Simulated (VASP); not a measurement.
Wanted: the native input for a VASP 6.6.1 run.

```
Task                   : single point
Functional             : PBE
Potentials or basis    : VASP PAW PBE potentials, release 64 (Zr_sv, H)
Cutoff                 : 400 eV
k mesh                 : 9 × 9 × 1
Occupations            : gaussian, width 0.1 eV
Spin                   : no spin polarisation
Dipole correction      : yes
Further INCAR settings : ALGO = Normal; EDIFF = 1e-06; NBANDS = 26; NELMDL = -8
```

The structure of Zr3H lies in POSCAR:

```
Zr3H
1.0
    3.0956614539      0.0000000000      0.0000000000
   -1.0318871513      2.9186176084      0.0000000000
    0.0000000000      0.0000000000     21.8321902890
Zr H
3 1
Direct
    0.5000000000      0.5000000000      0.1832156988
    0.0000000000      0.0000000000      0.2941678493
    0.5000000000      0.5000000000      0.4045489789
    0.8333333333      0.8333333333      0.4874540826
```

One way to write it, as run:

INCAR

```
PREC = Accurate ; ENCUT = 400
EDIFF = 1E-6 ; ISMEAR = 0
SIGMA = 0.1 ; LREAL = False
LASPH = True ; NELM = 120
ALGO = Normal ; ISIF = 2
LWAVE = False ; LCHARG = False
LDIPOL = True ; IDIPOL = 3
DIPOL = 0.5 0.5 0.342 ; GGA = PE
NBANDS = 26 ; GGA_COMPAT = False
NELMDL = -8
```

KPOINTS

```
Automatic mesh
0
Gamma
  9 9 1
```

Potentials or basis: VASP PAW PBE potentials, release 64 (Zr_sv, H).

Command:

```sh
$ cat potpaw_PBE.64/Zr_sv/POTCAR potpaw_PBE.64/H/POTCAR > POTCAR
$ mpirun -np 1 vasp_std > vasp.out
```

It gave:

```yaml
Largest_force: 1.718 eV/Å
Band_gap_on_the_k_mesh: zero (an odd number of electrons rules out a gap without spin polarisation)
```

Run time: 4.6 min on 1 thread of Intel Xeon 8481C, with other jobs on the host, peak memory 0.26 GiB.
